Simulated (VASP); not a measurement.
# CsSrCd3As3 (Pm-3m) in VASP: notebook

CsSrCd3As3 is run at these levels: PBE; tasks: single point.

All numbers are computed with VASP 6.6.1; they aren't measurements. Logs are shortened: lines on timing, memory, paths and dates and some standing lists are left out, and cuts for length are marked.

## 1. The cell of the first run

Symmetry: Pm-3m, No. 221, cubic system. The conventional cell has a = 6.279 Å, b = 6.279 Å, c = 6.279 Å, α = 90.00°, β = 90.00°, γ = 90.00°. Cs (site symmetry m-3m) has 6 As at 3.14 Å within 4.1 Å. Sr (site symmetry m-3m) has 6 Cd at 3.14 Å within 4.1 Å. Cd (site symmetry 4/mmm) has 2 Sr at 3.14 Å and 4 As at 3.14 Å within 4.1 Å. Within 4.1 Å of As (site symmetry 4/mmm) lie 2 Cs at 3.14 Å and 4 Cd at 3.14 Å.

The cell was generated, and may not be a known phase.

## 2. Single point, PBE

Input file INCAR:

```
PREC = Accurate
ENCUT = 500
EDIFF = 1E-6
ISMEAR = 0
SIGMA = 0.2
LREAL = False
LASPH = True
NELM = 120
ALGO = Normal
ISIF = 2
LWAVE = False
LCHARG = False
GGA = PE
NBANDS = 45
GGA_COMPAT = False
```

Input file KPOINTS:

```
regular mesh
0
Gamma
  3 3 3
```

Input file POSCAR:

```
CsSrCd3As3
1.0
    6.2787333547      0.0000000000      0.0000000000
    0.0000000000      6.2787333547      0.0000000000
    0.0000000000      0.0000000000      6.2787333547
Cs Sr Cd As
1 1 3 3
Direct
    0.5000000000      0.5000000000      0.5000000000
    0.0000000000      0.0000000000      0.0000000000
    0.5000000000      0.0000000000      0.0000000000
    0.0000000000      0.5000000000      0.0000000000
    0.0000000000      0.0000000000      0.5000000000
    0.0000000000      0.5000000000      0.5000000000
    0.5000000000      0.0000000000      0.5000000000
    0.5000000000      0.5000000000      0.0000000000
```

Potentials or basis: VASP PAW PBE potentials, release 64 (Cs_sv, Sr_sv, Cd, As).

Started as:

```
$ cat potpaw_PBE.64/Cs_sv/POTCAR potpaw_PBE.64/Sr_sv/POTCAR potpaw_PBE.64/Cd/POTCAR potpaw_PBE.64/As/POTCAR > POTCAR
$ mpirun -np 1 vasp_std > vasp.out
```

OUTCAR:

```text
PREC = Accurate
   ENCUT = 500
   EDIFF = 1E-6
   ISMEAR = 0
   LREAL = False
   LASPH = True
   NELM = 120
   ISIF = 2
   GGA = PE

 ion  position               nearest neighbor table
   1  0.500  0.500  0.500-
   2  0.000  0.000  0.000-   3 3.14   4 3.14   5 3.14   5 3.14   4 3.14   3 3.14
   3  0.500  0.000  0.000-   2 3.14   7 3.14   8 3.14   7 3.14   8 3.14   2 3.14
   4  0.000  0.500  0.000-   2 3.14   6 3.14   8 3.14   6 3.14   2 3.14   8 3.14
   5  0.000  0.000  0.500-   2 3.14   6 3.14   7 3.14   2 3.14   6 3.14   7 3.14
   6  0.000  0.500  0.500-   4 3.14   5 3.14   4 3.14   5 3.14
   7  0.500  0.000  0.500-   3 3.14   5 3.14   3 3.14   5 3.14
   8  0.500  0.500  0.000-   3 3.14   4 3.14   3 3.14   4 3.14

  LATTYP: Found a simple cubic cell.
 ALAT       =     6.2787333547

  Lattice vectors:

 A1 = (   6.2787333547,   0.0000000000,   0.0000000000)
 A2 = (   0.0000000000,   6.2787333547,   0.0000000000)
 A3 = (   0.0000000000,   0.0000000000,   6.2787333547)

Analysis of symmetry for initial positions (statically):
=====================================================================
 Subroutine PRICEL returns:
 Original cell was already a primitive cell.

 Routine SETGRP: Setting up the symmetry group for a
 simple cubic supercell.

 Subroutine GETGRP returns: Found 48 space group operations
 (whereof 48 operations were pure point group operations)
 out of a pool of 48 trial point group operations.

The static configuration has the point symmetry O_h .

Analysis of symmetry for dynamics (positions and initial velocities):
=====================================================================
 Subroutine PRICEL returns:
 Original cell was already a primitive cell.

 Routine SETGRP: Setting up the symmetry group for a
 simple cubic supercell.

 Subroutine GETGRP returns: Found 48 space group operations
 (whereof 48 operations were pure point group operations)
 out of a pool of 48 trial point group operations.

The dynamic configuration has the point symmetry O_h .

 Subroutine INISYM returns: Found 48 space group operations
 (whereof 48 operations are pure point group operations),
 and found     1 'primitive' translations

----------------------------------------------------------------------------------------

[... 86 lines left out ...]
   NSW    =      0    number of steps for IOM
   IBRION =     -1    ionic relax: 0-MD 1-quasi-New 2-CG
   NFREE  =      0    steps in history (QN), initial steepest desc. (CG)
   ISIF   =      2    stress and relaxation
   ISYM   =      2    0-nonsym 1-usesym 2-fastsym
   POTIM  = 0.5000    time-step for ionic-motion
   TEBEG  =    0.0;   TEEND  =   0.0 temperature during run
   PSTRESS=    0.0 pullay stress
   NELECT =      70.0000    total number of electrons
   NUPDOWN=      -1.0000    fix difference up-down
   EMIN   =  10.00;   EMAX   =-10.00  energy-range for DOS
   EFERMI =   0.00;   METHOD = LEGACY
   ISMEAR =     0;   SIGMA  =   0.20  broadening in eV -4-tet -1-fermi 0-gaus
   EFERMI_NEDOS =   21; number of points for ismear=-14 and -15
   IALGO  =     38    algorithm
   IMIX   =      4    mixing-type and parameters
     AMIX     =   0.40;   BMIX     =  1.00
     AMIX_MAG =   1.60;   BMIX_MAG =  1.00
  volume/ion in A,a.u.               =      30.94       208.80
  Fermi-wavevector in a.u.,A,eV,Ry     =   1.074572  2.030646 15.710712  1.154705
  Thomas-Fermi vector in A             =   2.210404
   LORBIT       =      0    0 simple, 1 ext, 2 COOP (PROOUT), +10 PAW based schemes
   GGA     = PE    functional components
   LHFCALC =     F    Hartree Fock is set to
   AEXX    =    0.0000 exact exchange contribution
   IVDW    =     0    specifies the selected vdW correction
   LEPSILON=     F    determine dielectric tensor
   LRPA    =     F    only Hartree local field effects (RPA)
 non-spin polarized calculation
 Gauss-broadening in eV      SIGMA  =   0.20
  energy-cutoff  :      500.00
  volume of cell :      247.52
 maximum number of plane-waves:      6355
 NGX is ok and might be reduce to    48

 number of electron      70.0000031 magnetization

 Free energy of the ion-electron system (eV)
  ---------------------------------------------------
  ext. energy  EPLUGINS =         0.00000000
  ---------------------------------------------------
  free energy    TOTEN  =       -15.92042552 eV

  energy without entropy =      -15.83306007  energy(sigma->0) =      -15.87674279

 E-fermi :   2.2554     XC(G=0):  -9.0468

 val. band max:        2.1924065596   @ k =   0.3333   0.0000   0.0000
 cond. band min:       2.2752782638   @ k =   0.3333   0.3333   0.0000
 fundamental gap:      0.0828717043
 Fermi energy:         2.2554456738

 k-point     1 :       0.0000    0.0000    0.0000
  band No.  band energies     occupation
      1     -34.3049      2.00000
      2     -19.0520      2.00000
      3     -16.3541      2.00000
      4     -16.3541      2.00000
      5     -16.3541      2.00000
      6      -8.2248      2.00000
[... 181 lines left out ...]
     44       4.9774      0.00000
     45       6.6641      0.00000

------------------------ aborting loop because EDIFF is reached ----------------------------------------

  FORCE on cell =-STRESS in cart. coord.  units (eV):
  Direction    XX          YY          ZZ          XY          YZ          ZX
  --------------------------------------------------------------------------------------
  -------------------------------------------------------------------------------------
  Total       -0.4999931     -0.4999931     -0.4999931      0.0000000      0.0000000     -0.0000000
  in kB       -3.2363725     -3.2363725     -3.2363725      0.0000000      0.0000000     -0.0000000
  external PRESSURE =      -3.2363725 kB  Pullay stress =       0.0000000 kB

 VOLUME and BASIS-vectors are now :
 -----------------------------------------------------------------------------
  energy-cutoff  :      500.00
  volume of cell :      247.52
      direct lattice vectors                 reciprocal lattice vectors
     6.278733355  0.000000000  0.000000000     0.159267792  0.000000000  0.000000000
     0.000000000  6.278733355  0.000000000     0.000000000  0.159267792  0.000000000
     0.000000000  0.000000000  6.278733355     0.000000000  0.000000000  0.159267792

 POSITION                                       TOTAL-FORCE (eV/Angst)
 -----------------------------------------------------------------------------------
      3.13937      3.13937      3.13937         0.000000      0.000000      0.000000
      0.00000      0.00000      0.00000         0.000000      0.000000      0.000000
      3.13937      0.00000      0.00000         0.000000      0.000000      0.000000
      0.00000      3.13937      0.00000         0.000000      0.000000      0.000000
      0.00000      0.00000      3.13937         0.000000      0.000000      0.000000
      0.00000      3.13937      3.13937         0.000000      0.000000      0.000000
      3.13937      0.00000      3.13937         0.000000      0.000000      0.000000
      3.13937      3.13937      0.00000         0.000000      0.000000      0.000000
 -----------------------------------------------------------------------------------
    total drift:                                0.000000      0.000000      0.000000

  FREE ENERGIE OF THE ION-ELECTRON SYSTEM (eV)
  ---------------------------------------------------
  free  energy   TOTEN  =       -15.9204255187 eV

  energy  without entropy=      -15.8330600688  energy(sigma->0) =      -15.87674279
```

stdout:

```text
POSCAR found type information on POSCAR CsSrCdAs
 POSCAR found :  4 types and       8 ions
 scaLAPACK will be used
 LDA part: xc-table for (Slater+PW92), standard interpolation
 POSCAR, INCAR and KPOINTS ok, starting setup
 FFT: planning ... GRIDC
 FFT: planning ... GRID_SOFT
 FFT: planning ... GRID
 WAVECAR not read
 entering main loop
```

Run time: 36 s. Hardware: 1 thread of Intel Xeon 8481C, shared host; peak memory 0.34 GiB.

Results:

```yaml
Free_energy: -15.9204 eV
Pressure: -0.3 GPa
Band_gap_on_the_k_mesh: zero (bands 35 and 36 overlap by 0.63 eV)
```

Levels at points of the mesh, in eV from the Fermi level:
| k point | band 33 | band 34 | band 35 | band 36 | band 37 | band 38 |
| --- | --- | --- | --- | --- | --- | --- |
| (0.00, 0.00, 0.00) | -1.69 | -1.69 | -1.69 | 0.53 | 0.53 | 0.53 |

Caveat: spin-orbit coupling is left out, which moves the levels of the heavy elements.

## 3. Single point, PBE

This run uses another cell than the first one, of 30.38 Å³/atom.

Input file INCAR:

```
SYSTEM = CsSrCd3As3
ALGO = Normal ; EDIFF = 1E-6
ENCUT = 500 ; GGA = PE
GGA_COMPAT = .FALSE. ; ISIF = 2
ISMEAR = 0 ; LASPH = .TRUE.
LCHARG = .FALSE. ; LREAL = .FALSE.
LWAVE = .FALSE. ; NBANDS = 45
NELM = 120 ; PREC = Accurate
SIGMA = 0.2
```

Input file KPOINTS:

```
k-points
0
G
  3 3 3
  0 0 0
```

Input file POSCAR:

```
CsSrCd3As3
1.0
    6.2405438887      0.0000000000      0.0000000000
    0.0000000000      6.2405438887      0.0000000000
    0.0000000000      0.0000000000      6.2405438887
Cs Sr Cd As
1 1 3 3
Direct
    0.0000000000      0.0000000000      0.0000000000
    0.5000000000      0.5000000000      0.5000000000
    0.5000000000      0.0000000000      0.0000000000
    0.0000000000      0.5000000000      0.0000000000
    0.0000000000      0.0000000000      0.5000000000
    0.0000000000      0.5000000000      0.5000000000
    0.5000000000      0.0000000000      0.5000000000
    0.5000000000      0.5000000000      0.0000000000
```

Potentials or basis: VASP PAW PBE potentials, release 64 (Cs_sv, Sr_sv, Cd, As).

Started as:

```
$ cat potpaw_PBE.64/Cs_sv/POTCAR potpaw_PBE.64/Sr_sv/POTCAR potpaw_PBE.64/Cd/POTCAR potpaw_PBE.64/As/POTCAR > POTCAR
$ mpirun -np 1 vasp_std > vasp.out
```

OUTCAR:

```text
SYSTEM = CsSrCd3As3
   EDIFF = 1E-6
   ENCUT = 500
   GGA = PE
   ISIF = 2
   ISMEAR = 0
   LASPH = .TRUE.
   LREAL = .FALSE.
   NELM = 120
   PREC = Accurate

 ion  position               nearest neighbor table
   1  0.000  0.000  0.000-   3 3.12   4 3.12   5 3.12   5 3.12   4 3.12   3 3.12
   2  0.500  0.500  0.500-   6 3.12   7 3.12   8 3.12   8 3.12   7 3.12   6 3.12   3 4.41   4 4.41
                             3 4.41   3 4.41   5 4.41   4 4.41   3 4.41   4 4.41   5 4.41   5 4.41
   3  0.500  0.000  0.000-   1 3.12   7 3.12   8 3.12   7 3.12   8 3.12   1 3.12   2 4.41   2 4.41
                             2 4.41   2 4.41
   4  0.000  0.500  0.000-   1 3.12   6 3.12   8 3.12   6 3.12   1 3.12   8 3.12   2 4.41   2 4.41
                             2 4.41   2 4.41
   5  0.000  0.000  0.500-   1 3.12   6 3.12   7 3.12   1 3.12   6 3.12   7 3.12   2 4.41   2 4.41
                             2 4.41   2 4.41
   6  0.000  0.500  0.500-   2 3.12   4 3.12   5 3.12   4 3.12   5 3.12   2 3.12
   7  0.500  0.000  0.500-   2 3.12   3 3.12   5 3.12   3 3.12   2 3.12   5 3.12
   8  0.500  0.500  0.000-   2 3.12   3 3.12   4 3.12   2 3.12   3 3.12   4 3.12

  LATTYP: Found a simple cubic cell.
 ALAT       =     6.2405438887

  Lattice vectors:

 A1 = (   6.2405438887,   0.0000000000,   0.0000000000)
 A2 = (   0.0000000000,   6.2405438887,   0.0000000000)
 A3 = (   0.0000000000,   0.0000000000,   6.2405438887)

Analysis of symmetry for initial positions (statically):
=====================================================================
 Subroutine PRICEL returns:
 Original cell was already a primitive cell.

 Routine SETGRP: Setting up the symmetry group for a
 simple cubic supercell.

 Subroutine GETGRP returns: Found 48 space group operations
 (whereof 48 operations were pure point group operations)
 out of a pool of 48 trial point group operations.

The static configuration has the point symmetry O_h .

Analysis of symmetry for dynamics (positions and initial velocities):
=====================================================================
 Subroutine PRICEL returns:
 Original cell was already a primitive cell.

 Routine SETGRP: Setting up the symmetry group for a
 simple cubic supercell.

 Subroutine GETGRP returns: Found 48 space group operations
 (whereof 48 operations were pure point group operations)
 out of a pool of 48 trial point group operations.

The dynamic configuration has the point symmetry O_h .

 Subroutine INISYM returns: Found 48 space group operations
 (whereof 48 operations are pure point group operations),
 and found     1 'primitive' translations

----------------------------------------------------------------------------------------

                                     Primitive cell

  volume of cell :     243.0342

  direct lattice vectors                    reciprocal lattice vectors
     6.240543889  0.000000000  0.000000000     0.160242443  0.000000000  0.000000000
     0.000000000  6.240543889  0.000000000     0.000000000  0.160242443  0.000000000
     0.000000000  0.000000000  6.240543889     0.000000000  0.000000000  0.160242443

  length of vectors
     6.240543889  6.240543889  6.240543889     0.160242443  0.160242443  0.160242443

  position of ions in fractional coordinates (direct lattice)
     0.000000000  0.000000000  0.000000000
     0.500000000  0.500000000  0.500000000
     0.500000000  0.000000000  0.000000000
[... 48 lines left out ...]
  0.333333  0.333333  0.333333      8.000000
   k-points           NKPTS =      4   k-points in BZ     NKDIM =      4   number of bands    NBANDS=     45
   number of dos      NEDOS =    301   number of ions     NIONS =      8
   total plane-waves  NPLWV = 110592
   dimension x,y,z NGX =    48 NGY =   48 NGZ =   48
   dimension x,y,z NGXF=    96 NGYF=   96 NGZF=   96
   ions per type =               1   1   3   3
   NGX,Y,Z   is equivalent  to a cutoff of  12.79, 12.79, 12.79 a.u.
   NGXF,Y,Z  is equivalent  to a cutoff of  25.57, 25.57, 25.57 a.u.
 SYSTEM =  CsSrCd3As3
   PREC   = accura    normal or accurate (medium, high low for compatibility)
   ISTART =      0    job   : 0-new  1-cont  2-samecut
   ICHARG =      2    charge: 1-file 2-atom 10-const
   ISPIN  =      1    spin polarized calculation?
   LNONCOLLINEAR =      F non collinear calculations
   LSORBIT =      F    spin-orbit coupling
   LASPH  =      T    aspherical Exc in radial PAW
   ENCUT  =  500.0 eV  36.75 Ry    6.06 a.u.  11.38 11.38 11.38*2*pi/ulx,y,z
   NELM   =    120;   NELMIN=  2; NELMDL= -5     # of ELM steps
   EDIFF  = 0.1E-05   stopping-criterion for ELM
   LREAL  =      F    real-space projection
   EDIFFG = 0.1E-04   stopping-criterion for IOM
   NSW    =      0    number of steps for IOM
   IBRION =     -1    ionic relax: 0-MD 1-quasi-New 2-CG
   NFREE  =      0    steps in history (QN), initial steepest desc. (CG)
   ISIF   =      2    stress and relaxation
   ISYM   =      2    0-nonsym 1-usesym 2-fastsym
   POTIM  = 0.5000    time-step for ionic-motion
   TEBEG  =    0.0;   TEEND  =   0.0 temperature during run
   PSTRESS=    0.0 pullay stress
   NELECT =      70.0000    total number of electrons
   NUPDOWN=      -1.0000    fix difference up-down
   EMIN   =  10.00;   EMAX   =-10.00  energy-range for DOS
   EFERMI =   0.00;   METHOD = LEGACY
   ISMEAR =     0;   SIGMA  =   0.20  broadening in eV -4-tet -1-fermi 0-gaus
   EFERMI_NEDOS =   21; number of points for ismear=-14 and -15
   IALGO  =     38    algorithm
   IMIX   =      4    mixing-type and parameters
     AMIX     =   0.40;   BMIX     =  1.00
     AMIX_MAG =   1.60;   BMIX_MAG =  1.00
  volume/ion in A,a.u.               =      30.38       205.01
  Fermi-wavevector in a.u.,A,eV,Ry     =   1.081148  2.043073 15.903586  1.168881
  Thomas-Fermi vector in A             =   2.217157
   LORBIT       =      0    0 simple, 1 ext, 2 COOP (PROOUT), +10 PAW based schemes
   GGA     = PE    functional components
   LHFCALC =     F    Hartree Fock is set to
   AEXX    =    0.0000 exact exchange contribution
   IVDW    =     0    specifies the selected vdW correction
   LEPSILON=     F    determine dielectric tensor
   LRPA    =     F    only Hartree local field effects (RPA)
 non-spin polarized calculation
 Gauss-broadening in eV      SIGMA  =   0.20
  energy-cutoff  :      500.00
  volume of cell :      243.03
 maximum number of plane-waves:      6191
 NGX is ok and might be reduce to    48

 number of electron      70.0000014 magnetization

 Free energy of the ion-electron system (eV)
  ---------------------------------------------------
  ext. energy  EPLUGINS =         0.00000000
  ---------------------------------------------------
  free energy    TOTEN  =       -18.24752241 eV

  energy without entropy =      -18.16994869  energy(sigma->0) =      -18.20873555

 E-fermi :   2.2206     XC(G=0):  -9.0851

 val. band max:        2.2090575803   @ k =   0.3333   0.0000   0.0000
 cond. band min:       2.3768312358   @ k =   0.0000   0.0000   0.0000
 fundamental gap:      0.1677736555
 Fermi energy:         2.2206454193

 k-point     1 :       0.0000    0.0000    0.0000
  band No.  band energies     occupation
      1     -32.1789      2.00000
      2     -21.0369      2.00000
      3     -14.2626      2.00000
      4     -14.2626      2.00000
      5     -14.2626      2.00000
      6      -8.0886      2.00000
[... 181 lines left out ...]
     44       5.7266      0.00000
     45       6.9930      0.00000

------------------------ aborting loop because EDIFF is reached ----------------------------------------

  FORCE on cell =-STRESS in cart. coord.  units (eV):
  Direction    XX          YY          ZZ          XY          YZ          ZX
  --------------------------------------------------------------------------------------
  -------------------------------------------------------------------------------------
  Total        0.0279980      0.0279980      0.0279980     -0.0000000     -0.0000000      0.0000000
  in kB        0.1845742      0.1845742      0.1845742     -0.0000000     -0.0000000      0.0000000
  external PRESSURE =       0.1845742 kB  Pullay stress =       0.0000000 kB

 VOLUME and BASIS-vectors are now :
 -----------------------------------------------------------------------------
  energy-cutoff  :      500.00
  volume of cell :      243.03
      direct lattice vectors                 reciprocal lattice vectors
     6.240543889  0.000000000  0.000000000     0.160242443  0.000000000  0.000000000
     0.000000000  6.240543889  0.000000000     0.000000000  0.160242443  0.000000000
     0.000000000  0.000000000  6.240543889     0.000000000  0.000000000  0.160242443

 POSITION                                       TOTAL-FORCE (eV/Angst)
 -----------------------------------------------------------------------------------
      0.00000      0.00000      0.00000         0.000000      0.000000      0.000000
      3.12027      3.12027      3.12027         0.000000      0.000000      0.000000
      3.12027      0.00000      0.00000         0.000000      0.000000      0.000000
      0.00000      3.12027      0.00000         0.000000      0.000000      0.000000
      0.00000      0.00000      3.12027         0.000000      0.000000      0.000000
      0.00000      3.12027      3.12027         0.000000      0.000000      0.000000
      3.12027      0.00000      3.12027         0.000000      0.000000      0.000000
      3.12027      3.12027      0.00000         0.000000      0.000000      0.000000
 -----------------------------------------------------------------------------------
    total drift:                                0.000000      0.000000      0.000000

  FREE ENERGIE OF THE ION-ELECTRON SYSTEM (eV)
  ---------------------------------------------------
  free  energy   TOTEN  =       -18.2475224112 eV

  energy  without entropy=      -18.1699486921  energy(sigma->0) =      -18.20873555
```

It used 47 s of CPU time on 1 thread of Intel(R) Xeon(R) Processor (Emerald Rapids), with other jobs on the host.

Results:

- Free energy: -18.2475 eV
- Pressure: 0.0 GPa
- Band gap on the k mesh: zero (filled and empty bands touch)

Caveat: semilocal functionals underestimate gaps, and a narrow one can read as zero; spin-orbit coupling is left out, which moves the levels of the heavy elements.

The gap in the log of VASP goes by the Fermi energy; the results here count the filled bands.